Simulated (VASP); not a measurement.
A run of VASP 6.6.1 is set up as follows.

INCAR

```
SYSTEM = La
PREC = Accurate
ENCUT = 600
EDIFF = 1E-7
ISMEAR = -1
SIGMA = 0.05
LREAL = .False.
LASPH = .True.
NELM = 100
ALGO = Normal
ISIF = 3
LWAVE = .False.
LCHARG = .False.
GGA = PE
IBRION = 2
NSW = 60
EDIFFG = -0.005
PSTRESS = 650.0
```

The input KPOINTS:

```
Automatic mesh
0
Gamma
  15 15 8
  0 0 0
```

File POSCAR:

```
La
1.0
    2.9689885213      0.0000000000      0.0000000000
   -1.4844942606      2.5712194830      0.0000000000
    0.0000000000      0.0000000000      4.8097614044
La
2
Direct
    0.3333333333      0.6666666667      0.2500000000
    0.6666666667      0.3333333333      0.7500000000
```

Potentials or basis: VASP PAW PBE potentials, release 64 (La).

Run with:

```bash
$ cat potpaw_PBE.64/La/POTCAR > POTCAR
$ mpirun -np 1 vasp_std > vasp.out
```

Question: What does it give for the band gap on the k mesh?

Answer: Zero (bands 11 and 12 overlap by 4.00 eV).

Question: Predict the relaxed volume.

Answer: 17.94 Å³/atom.

Question: What does it give for the relaxed cell?

Answer: a = 2.907 Å, b = 2.907 Å, c = 4.903 Å, α = 90.00°, β = 90.00°, γ = 120.00°.

The path:
| step | energy change (eV) | largest force (eV/Å) | pressure (GPa) | volume (Å³) |
| --- | --- | --- | --- | --- |
| 1 | 0.0000 | 0.0000 | 59.42 | 36.72 |
| 2 | 1.5847 | 0.0000 | 91.10 | 33.34 |
| 3 | 0.3869 | 0.0000 | 67.26 | 35.61 |
| 4 | 0.4157 | 0.0000 | 67.85 | 35.54 |
| 5 | 0.0178 | 0.0000 | 60.14 | 36.57 |
| 6 | 0.2745 | 0.0000 | 65.12 | 35.87 |
| 7 | 0.2772 | 0.0000 | 65.17 | 35.87 |
| 8 | 0.2532 | 0.0000 | 64.69 | 35.93 |
| 9 | 0.2689 | 0.0000 | 65.01 | 35.89 |

Caveat: the cell is relaxed towards a set pressure, so the run minimises the enthalpy, not the energy; spin-orbit coupling is left out, which moves the levels of the heavy elements.

Cost: the PBE cell relaxation behind this (2 atoms in its input) took 4 min of wall time on one MPI rank of Intel Xeon 6975P-C (Granite Rapids). The host was shared with other jobs.
